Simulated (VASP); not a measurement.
Set up this calculation in VASP 6.6.1, as the native input.

* Task: single point
* Functional: r2SCAN
* Potentials or basis: VASP PAW PBE potentials, release 64 (B, P)
* Cutoff: 550 eV
* k mesh: 10 × 10 × 10
* Occupations: gaussian, width 0.02 eV
* Spin: no spin polarisation
* Dipole correction: no
* Further INCAR settings: ALGO = Normal; EDIFF = 1e-06; NBANDS = 11

The system is BP.

```
B P
1.0
     0.00000    2.31275    2.31275
     2.31275    0.00000    2.31275
     2.31275    2.31275    0.00000
B P
1 1
Direct
  0.00000 0.00000 0.00000
  0.25000 0.25000 0.25000
```

These files were run (other wordings do the same):

POSCAR

```
BP
1.0
    0.0000000000      2.3127539195      2.3127539195
    2.3127539195      0.0000000000      2.3127539195
    2.3127539195      2.3127539195      0.0000000000
B P
1 1
Direct
    0.0000000000      0.0000000000      0.0000000000
    0.2500000000      0.2500000000      0.2500000000
```

INCAR.step1

```
SYSTEM = BP
  PREC = Accurate
  ENCUT = 550
  ISMEAR = 0
  SIGMA = 0.02
  LREAL = .False.
  LASPH = .True.
  NELM = 120
  NBANDS = 11
  GGA = PE
  ALGO = Normal
  EDIFF = 1E-5
  LWAVE = .True.
  LCHARG = .False.
  GGA_COMPAT = .False.
```

INCAR.step2

```
SYSTEM = BP
  PREC = Accurate
  ENCUT = 550
  EDIFF = 1E-6
  ISMEAR = 0
  SIGMA = 0.02
  LREAL = .False.
  LASPH = .True.
  NELM = 120
  ALGO = Normal
  ISIF = 2
  LWAVE = .False.
  LCHARG = .False.
  METAGGA = R2SCAN
  LMIXTAU = .True.
  NBANDS = 11
  ISTART = 1
  GGA_COMPAT = .False.
```

KPOINTS

```
regular mesh
0
Gamma
  10 10 10
  0 0 0
```

Potentials or basis: VASP PAW PBE potentials, release 64 (B, P).

The run is started by

```bash
$ cat potpaw_PBE.64/B/POTCAR potpaw_PBE.64/P/POTCAR > POTCAR
$ cp INCAR.step1 INCAR
$ mpirun -np 1 vasp_std > vasp.out
$ cp INCAR.step2 INCAR
$ mpirun -np 1 vasp_std > vasp.out
```

It gave:

```
Pressure               : -9.3 GPa
Band gap on the k mesh : 1.52 eV (least direct gap 3.56 eV)
```

Caveat: the cell stands under tension; the PAW data sets were made with another functional, which shifts forces and pressure a little.

It took 110 s on 1 thread of Intel Xeon 8259CL (shared host), peak memory 0.16 GiB.
